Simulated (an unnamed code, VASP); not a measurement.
## BaO in VASP and in the unnamed code

The input INCAR:

```
SYSTEM = BaO
  PREC = Accurate
  ENCUT = 1340
  EDIFF = 1E-6
  ISMEAR = 0
  SIGMA = 0.02
  LREAL = .FALSE.
  LASPH = .TRUE.
  NELM = 120
  ALGO = Normal
  ISIF = 2
  LWAVE = .FALSE.
  LCHARG = .TRUE.
  GGA = PE
  LELF = .TRUE.
  LVHAR = .TRUE.
  NBANDS = 15
  GGA_COMPAT = .FALSE.
```

File KPOINTS:

```
regular mesh
0
G
  8 8 8
  0 0 0
```

Contents of POSCAR:

```
BaO
1.0
    0.0000000000      2.7870116207      2.7870116207
    2.7870116207      0.0000000000      2.7870116207
    2.7870116207      2.7870116207      0.0000000000
Ba O
1 1
Direct
    0.0000000000      0.0000000000      0.0000000000
    0.5000000000      0.5000000000      0.5000000000
```

Input for the unnamed code:

```yaml
crystal:
  lattice:
    - [0.0, 2.7870116212, 2.7870116212]
    - [2.7870116212, 0.0, 2.7870116212]
    - [2.7870116212, 2.7870116212, 0.0]
  atoms:
    - { symbol: Ba, position: [0.0, 0.0, 0.0] }
    - { symbol: O, position: [0.5, 0.5, 0.5] }
basis:
  ecutwfc: 420
kpoints:
  mp_grid: { grid: [8, 8, 8] }
  band_path:
    path:
      - [[0.0, 0.0, 0.0], [0.5, 0.0, 0.5], [0.625, 0.25, 0.625]]
      - [[0.375, 0.375, 0.75], [0.0, 0.0, 0.0], [0.5, 0.5, 0.5], [0.5, 0.25, 0.75], [0.5, 0.0, 0.5]]
    npoints: 10
hamiltonian:
  xc: pbe
  pseudopotentials: { kind: paw, paw: { folder: soft_1 } }
scf:
  occupations: { method: gaussian, width: 0.02 }
  n_extra_bands: 7
output:
  forces: true
  stress: true
  eigenvalues: true
```

Alike in both runs: task single point; functional PBE; k mesh 8 × 8 × 8; occupations gaussian, width 0.02 eV; no spin polarisation.

|  | VASP | unnamed code |
| --- | --- | --- |
| version | VASP 6.6.1 | unnamed code |
| potentials or method | VASP PAW PBE potentials, release 64 (Ba_sv, O_h) | scalar-relativistic, plane waves, PAW |
| plane-wave cutoff (eV) | 1340 | 420 |
| valence electrons in the cell | 16 | 16 |

```tsv
	VASP	unnamed code	unnamed code less VASP
gap on the k mesh at the Fermi level (eV)	2.04	2.10	+0.064
least direct gap on the mesh (eV)	2.04	2.10	+0.064
pressure (GPa)	1.5	0.0	-1.48
```

Spin-orbit coupling is off throughout.

Time and hardware:

|  | VASP | unnamed code |
| --- | --- | --- |
| wall time | not given | 0.96 s |
| run on | 1 core | 2 threads |
| processor | AMD EPYC 7R43 (Zen 3) | AMD EPYC 7R13 (Zen 3) |
| launch command | `mpirun -np 1 vasp_std > vasp.out` | `dft run input.yaml --threads 2 --pin off --max-ram 22528MiB --backend cpu --events-out ev --progress --plain --runs-dir out` |

Each run was timed once on a shared host, so it is rough. A time includes anything else that the run computed. The unnamed code was a development build.
